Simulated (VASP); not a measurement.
# HfAl3N4 (I4/mmm) in VASP: notebook, part 3 of 3

VASP 6.6.1.

## Step 5: Relaxation of cell and atoms, PBE

This run uses another cell than the first one, of 13.45 Å³/atom.

Input file INCAR:

```
SYSTEM = HfAl3N4
PREC = Accurate ; ENCUT = 600
EDIFF = 1E-6 ; ISMEAR = 0
SIGMA = 0.1 ; LREAL = .False.
LASPH = .True. ; NELM = 60
ALGO = Normal ; ISIF = 3
LWAVE = .False. ; LCHARG = .False.
GGA = PE ; IBRION = 2
NSW = 90 ; EDIFFG = -0.04
```

Input file KPOINTS:

```
Automatic mesh
0
Gamma
  6 6 6
  0 0 0
```

Input file POSCAR:

```
HfAl3N4
1.0
   -2.3784327600      2.3784327600      4.7568655300
    2.3784327600     -2.3784327600      4.7568655300
    2.3784327600      2.3784327600     -4.7568655300
Hf Al N
1 3 4
Direct
    0.5000000000      0.5000000000      0.0000000000
    0.0000000000      0.0000000000      0.0000000000
    0.7500000000      0.2500000000      0.5000000000
    0.2500000000      0.7500000000      0.5000000000
    0.7500000000      0.7500000000      0.0000000000
    0.2500000000      0.2500000000      0.0000000000
    0.5000000000      0.0000000000      0.5000000000
    0.0000000000      0.5000000000      0.5000000000
```

Potentials or basis: VASP PAW PBE potentials, release 64 (Hf_pv, Al, N).

On the command line:

```
cat potpaw_PBE.64/Hf_pv/POTCAR potpaw_PBE.64/Al/POTCAR potpaw_PBE.64/N/POTCAR > POTCAR
mpirun -np 1 vasp_std > vasp.out
```

OUTCAR:

```text
SYSTEM = HfAl3N4
   PREC = Accurate
   ENCUT = 600
   EDIFF = 1E-6
   ISMEAR = 0
   LREAL = .False.
   LASPH = .True.
   NELM = 60
   ISIF = 3
   GGA = PE
   IBRION = 2
   NSW = 90
   EDIFFG = -0.04

 ion  position               nearest neighbor table
   1  0.500  0.500  0.000-   7 2.38   8 2.38   7 2.38   8 2.38   5 2.38   6 2.38   2 3.36   2 3.36
                             2 3.36   2 3.36   4 3.36   3 3.36   4 3.36   4 3.36   3 3.36   3 3.36
   2  0.000  0.000  0.000-   7 2.38   8 2.38   8 2.38   7 2.38   5 2.38   6 2.38   1 3.36   1 3.36
                             1 3.36   1 3.36   4 3.36   4 3.36   3 3.36   3 3.36   3 3.36   4 3.36
   3  0.750  0.250  0.500-   5 2.38   6 2.38   5 2.38   6 2.38   7 2.38   8 2.38   4 3.36   4 3.36
                             4 3.36   4 3.36   2 3.36   2 3.36   1 3.36   1 3.36   1 3.36   2 3.36
   4  0.250  0.750  0.500-   5 2.38   6 2.38   6 2.38   5 2.38   7 2.38   8 2.38   3 3.36   3 3.36
                             3 3.36   3 3.36   2 3.36   1 3.36   2 3.36   2 3.36   1 3.36   1 3.36
   5  0.750  0.750  0.000-   3 2.38   4 2.38   3 2.38   4 2.38   1 2.38   2 2.38
   6  0.250  0.250  0.000-   3 2.38   4 2.38   4 2.38   3 2.38   1 2.38   2 2.38
   7  0.500  0.000  0.500-   1 2.38   2 2.38   1 2.38   2 2.38   3 2.38   4 2.38
   8  0.000  0.500  0.500-   1 2.38   2 2.38   2 2.38   1 2.38   3 2.38   4 2.38

  LATTYP: Found a body centered tetragonal cell.
 ALAT       =     4.7568655200
 C/A-ratio  =     2.0000000042

  Lattice vectors:

 A1 = (  -2.3784327600,   2.3784327600,   4.7568655300)
 A2 = (   2.3784327600,  -2.3784327600,   4.7568655300)
 A3 = (   2.3784327600,   2.3784327600,  -4.7568655300)

Analysis of symmetry for initial positions (statically):
=====================================================================
 Subroutine PRICEL returns:
 Original cell was already a primitive cell.

 Routine SETGRP: Setting up the symmetry group for a
 body centered tetragonal supercell.

 Subroutine GETGRP returns: Found 16 space group operations
 (whereof 16 operations were pure point group operations)
 out of a pool of 16 trial point group operations.

The static configuration has the point symmetry D_4h.

Analysis of symmetry for dynamics (positions and initial velocities):
=====================================================================
 Subroutine PRICEL returns:
 Original cell was already a primitive cell.

 Routine SETGRP: Setting up the symmetry group for a
 body centered tetragonal supercell.

 Subroutine GETGRP returns: Found 16 space group operations
 (whereof 16 operations were pure point group operations)
 out of a pool of 16 trial point group operations.

The dynamic configuration has the point symmetry D_4h.

 Subroutine INISYM returns: Found 16 space group operations
 (whereof 16 operations are pure point group operations),
 and found     1 'primitive' translations

----------------------------------------------------------------------------------------

                                     Primitive cell

  volume of cell :     107.6373

  direct lattice vectors                    reciprocal lattice vectors
    -2.378432760  2.378432760  4.756865530     0.000000000  0.210222466  0.105111233
     2.378432760 -2.378432760  4.756865530     0.210222466  0.000000000  0.105111233
     2.378432760  2.378432760 -4.756865530     0.210222466  0.210222466  0.000000000

  length of vectors
     5.825946658  5.825946658  5.825946658     0.235035862  0.235035862  0.297299463

  position of ions in fractional coordinates (direct lattice)
     0.500000000  0.500000000  0.000000000
     0.000000000  0.000000000  0.000000000
     0.750000000  0.250000000  0.500000000
     0.250000000  0.750000000  0.500000000
     0.750000000  0.750000000  0.000000000
     0.250000000  0.250000000  0.000000000
     0.500000000  0.000000000  0.500000000
     0.000000000  0.500000000  0.500000000

  ion indices of the primitive-cell ions
   primitive index   ion index
[... 62 lines left out ...]
   k-points           NKPTS =     30   k-points in BZ     NKDIM =     30   number of bands    NBANDS=     24
   number of dos      NEDOS =    301   number of ions     NIONS =      8
   total plane-waves  NPLWV = 110592
   dimension x,y,z NGX =    48 NGY =   48 NGZ =   48
   dimension x,y,z NGXF=    96 NGYF=   96 NGZF=   96
   ions per type =               1   3   4
   NGX,Y,Z   is equivalent  to a cutoff of  13.70, 13.70, 13.70 a.u.
   NGXF,Y,Z  is equivalent  to a cutoff of  27.39, 27.39, 27.39 a.u.
 SYSTEM =  HfAl3N4
   PREC   = accura    normal or accurate (medium, high low for compatibility)
   ISTART =      0    job   : 0-new  1-cont  2-samecut
   ICHARG =      2    charge: 1-file 2-atom 10-const
   ISPIN  =      1    spin polarized calculation?
   LNONCOLLINEAR =      F non collinear calculations
   LSORBIT =      F    spin-orbit coupling
   LASPH  =      T    aspherical Exc in radial PAW
   ENCUT  =  600.0 eV  44.10 Ry    6.64 a.u.  11.64 11.64 11.64*2*pi/ulx,y,z
   NELM   =     60;   NELMIN=  2; NELMDL= -5     # of ELM steps
   EDIFF  = 0.1E-05   stopping-criterion for ELM
   LREAL  =      F    real-space projection
   EDIFFG = -.4E-01   stopping-criterion for IOM
   NSW    =     90    number of steps for IOM
   IBRION =      2    ionic relax: 0-MD 1-quasi-New 2-CG
   NFREE  =      1    steps in history (QN), initial steepest desc. (CG)
   ISIF   =      3    stress and relaxation
   ISYM   =      2    0-nonsym 1-usesym 2-fastsym
   POTIM  = 0.5000    time-step for ionic-motion
   TEBEG  =    0.0;   TEEND  =   0.0 temperature during run
   PSTRESS=    0.0 pullay stress
   NELECT =      39.0000    total number of electrons
   NUPDOWN=      -1.0000    fix difference up-down
   EMIN   =  10.00;   EMAX   =-10.00  energy-range for DOS
   EFERMI =   0.00;   METHOD = LEGACY
   ISMEAR =     0;   SIGMA  =   0.10  broadening in eV -4-tet -1-fermi 0-gaus
   EFERMI_NEDOS =   21; number of points for ismear=-14 and -15
   IALGO  =     38    algorithm
   IMIX   =      4    mixing-type and parameters
     AMIX     =   0.40;   BMIX     =  1.00
     AMIX_MAG =   1.60;   BMIX_MAG =  1.00
  volume/ion in A,a.u.               =      13.45        90.80
  Fermi-wavevector in a.u.,A,eV,Ry     =   1.167102  2.205503 18.532865  1.362127
  Thomas-Fermi vector in A             =   2.303607
   LORBIT       =      0    0 simple, 1 ext, 2 COOP (PROOUT), +10 PAW based schemes
   GGA     = PE    functional components
   LHFCALC =     F    Hartree Fock is set to
   AEXX    =    0.0000 exact exchange contribution
   IVDW    =     0    specifies the selected vdW correction
   LEPSILON=     F    determine dielectric tensor
   LRPA    =     F    only Hartree local field effects (RPA)
 conjugate gradient relaxation of ions
 non-spin polarized calculation
 Gauss-broadening in eV      SIGMA  =   0.10
  energy-cutoff  :      600.00
  volume of cell :      107.64
 maximum number of plane-waves:      3672
 NGX is ok and might be reduce to    48

--------------------------------------- Ionic step        1  -------------------------------------------

 number of electron      39.0000001 magnetization

 Free energy of the ion-electron system (eV)
  ---------------------------------------------------
  ext. energy  EPLUGINS =         0.00000000
  ---------------------------------------------------
  free energy    TOTEN  =       -58.35498256 eV

  energy without entropy =      -58.34328488  energy(sigma->0) =      -58.34913372

 E-fermi :   7.0965     XC(G=0): -10.6382

 val. band max:        7.0803123760   @ k =   0.1667   0.1667   0.0000
 cond. band min:       7.1077664762   @ k =   0.1667  -0.0000   0.0000
 fundamental gap:      0.0274541002
 Fermi energy:         7.0965495654

 k-point     1 :       0.0000    0.0000    0.0000
  band No.  band energies     occupation
      1     -25.7067      2.00000
      2     -25.6718      2.00000
      3     -25.6718      2.00000
      4      -9.2642      2.00000
      5      -7.6702      2.00000
      6      -7.5165      2.00000
[... 758 lines left out ...]
  FREE ENERGIE OF THE ION-ELECTRON SYSTEM (eV)
  ---------------------------------------------------
  free  energy   TOTEN  =       -62.6607383263 eV

  energy  without entropy=      -62.6537844233  energy(sigma->0) =      -62.65726137

[... ionic steps 4 to 8 ...]

--------------------------------------- Ionic step        9  -------------------------------------------

 number of electron      39.0000001 magnetization

------------------------ aborting loop because EDIFF is reached ----------------------------------------
[... 79 lines left out ...]
--------------------------------------- Ionic step       11  -------------------------------------------

 number of electron      39.0000001 magnetization

 Free energy of the ion-electron system (eV)
  ---------------------------------------------------
  ext. energy  EPLUGINS =         0.00000000
  ---------------------------------------------------
  free energy    TOTEN  =       -63.06976278 eV

  energy without entropy =      -63.05912514  energy(sigma->0) =      -63.06444396

 E-fermi :  11.3552     XC(G=0): -12.1621

 val. band max:       11.3031135945   @ k =   0.1667   0.1667   0.0000
 cond. band min:      11.3740968284   @ k =  -0.3333   0.5000   0.1667
 fundamental gap:      0.0709832339
 Fermi energy:        11.3551608756

 k-point     1 :       0.0000    0.0000    0.0000
  band No.  band energies     occupation
      1     -20.5936      2.00000
      2     -20.4788      2.00000
      3     -20.4788      2.00000
      4      -8.3065      2.00000
      5      -5.5057      2.00000
      6      -5.1673      2.00000
[... 674 lines left out ...]
  FREE ENERGIE OF THE ION-ELECTRON SYSTEM (eV)
  ---------------------------------------------------
  free  energy   TOTEN  =       -63.0697627798 eV

  energy  without entropy=      -63.0591251448  energy(sigma->0) =      -63.06444396

 reached required accuracy - stopping structural energy minimisation
```

It took 9.3 min on 1 thread of AMD EPYC 9R45 (Zen 5), shared host; peak memory 0.39 GiB.

Results:

```
Free energy                           : -63.0698 eV
Relaxed volume                        : 9.59 Å³/atom
Relaxed cell                          : a = 5.148 Å, b = 5.148 Å, c = 5.148 Å, α = 130.67°, β = 130.67°, γ = 72.34°
Space group after relaxing (to 0.1 Å) : I4/mmm (No. 139)
Energy gained by relaxing             : 589.3 meV/atom
Ionic steps                           : 11
Pressure after relaxing               : -0.1 GPa
Band gap on the k mesh                : zero (an odd number of electrons rules out a gap without spin polarisation)
```

Forces on the atoms (eV/Å):
```
Hf   0.000  0.000  0.000
Al   0.000  0.000  0.000
Al   0.000  0.000  0.000
Al   0.000  0.000  0.000
N    0.000  0.000  0.003
N    0.000  0.000 -0.003
N    0.000  0.000  0.000
N    0.000  0.000  0.000
```

Stress tensor (GPa, compression positive):
```
-0.18  0.00  0.00
 0.00 -0.18  0.00
 0.00  0.00 -0.07
```

The path:
```
step  energy change (eV)  largest force (eV/Å)  pressure (GPa)  volume (Å³)
   1              0.0000                0.3560          -34.84       107.64
   2             -3.2271                4.1854           39.68        68.19
   3             -4.3058                2.4883           -1.57        78.31
   4             -4.3073                2.5673           -0.14        77.78
   5             -4.6477                0.4986            3.94        75.53
   6             -4.6515                0.2460            4.63        75.28
   7             -4.6948                0.3047           -3.53        77.84
   8             -4.7031                0.1420           -1.33        77.09
   9             -4.7146                0.0577            0.20        76.63
  10             -4.7146                0.0567            0.23        76.62
  11             -4.7148                0.0026           -0.15        76.75
```

Final structure:
```cif
data_structure
_symmetry_space_group_name_H-M 'P 1'
_symmetry_Int_Tables_number 1
_cell_length_a 5.1484
_cell_length_b 5.1484
_cell_length_c 5.1484
_cell_angle_alpha 130.666
_cell_angle_beta 130.666
_cell_angle_gamma 72.344
_cell_volume 76.75
loop_
_atom_site_label
_atom_site_type_symbol
_atom_site_fract_x
_atom_site_fract_y
_atom_site_fract_z
_atom_site_occupancy
Hf1 Hf 0.50000 0.50000 0.00000 1
Al1 Al 0.00000 0.00000 0.00000 1
Al2 Al 0.75000 0.25000 0.50000 1
Al3 Al 0.25000 0.75000 0.50000 1
N1 N 0.76568 0.76568 0.00000 1
N2 N 0.23432 0.23432 0.00000 1
N3 N 0.50000 0.00000 0.50000 1
N4 N 0.00000 0.50000 0.50000 1
```

Levels at points of the mesh, in eV from the Fermi level:
```tsv
k point	band 15	band 16	band 17	band 18	band 19	band 20	band 21	band 22	band 23	band 24
(0.00, 0.00, 0.00)	-4.96	-4.96	-3.76	-3.27	-3.27	-1.50	-0.22	1.17	1.17	1.61
(0.50, 0.00, 0.00)	-5.95	-5.06	-4.97	-4.29	-4.24	0.35	2.05	2.25	2.76	3.69
(0.50, 0.50, 0.00)	-5.63	-4.71	-4.54	-4.53	-4.48	1.70	2.44	2.66	2.88	3.14
(0.50, 0.50, 0.50)	-5.32	-5.31	-5.31	-3.75	-3.75	-1.27	-1.27	-0.94	-0.31	1.54
```

Caveat: the volume moved by over 15 % at a fixed basis, so the end points are rough; spin-orbit coupling is left out, which moves the levels of the heavy elements; an odd number of electrons without spin polarisation forces a metal; a magnetic or distorted state may lie lower.

## Step 6: Summary

```tsv
task	cell	k mesh	cutoff (eV)	gap on the mesh (eV)	pressure (GPa)	largest force (eV/Å)
single point	a = 5.154 Å, angles 130.7, 130.7, 72.3°, 8 atoms, atomic positions A	6 × 6 × 6	520	none	-0.9	0.08
single point	a = 5.826 Å, angles 131.8, 131.8, 70.5°, 8 atoms, atomic positions B	6 × 6 × 6	520	none	-34.7	0.36
single point	a = 5.162 Å, angles 130.8, 130.8, 72.1°, 8 atoms, atomic positions C	12 × 12 × 12	520	none	-0.9	0.07
relaxation of cell and atoms	relaxed from a = 5.826 Å, angles 131.8, 131.8, 70.5°, 8 atoms, atomic positions B	6 × 6 × 6	600	none	-0.1	-
```

Alike in all rows: level PBE; potentials or basis VASP PAW PBE potentials, release 64 (Hf_pv, Al, N); no spin polarisation; smearing gaussian 0.1 eV.

Caveats: spin-orbit coupling is left out, which moves the levels of the heavy elements; an odd number of electrons without spin polarisation forces a metal; a magnetic or distorted state may lie lower; the cell stands under tension (at least some runs); the volume moved by over 15 % at a fixed basis, so the end points are rough (at least some runs).

Total energies depend on the potentials used, so only differences within one code and one set of settings carry meaning.

The gap in the log of VASP goes by the Fermi energy; the results here count the filled bands.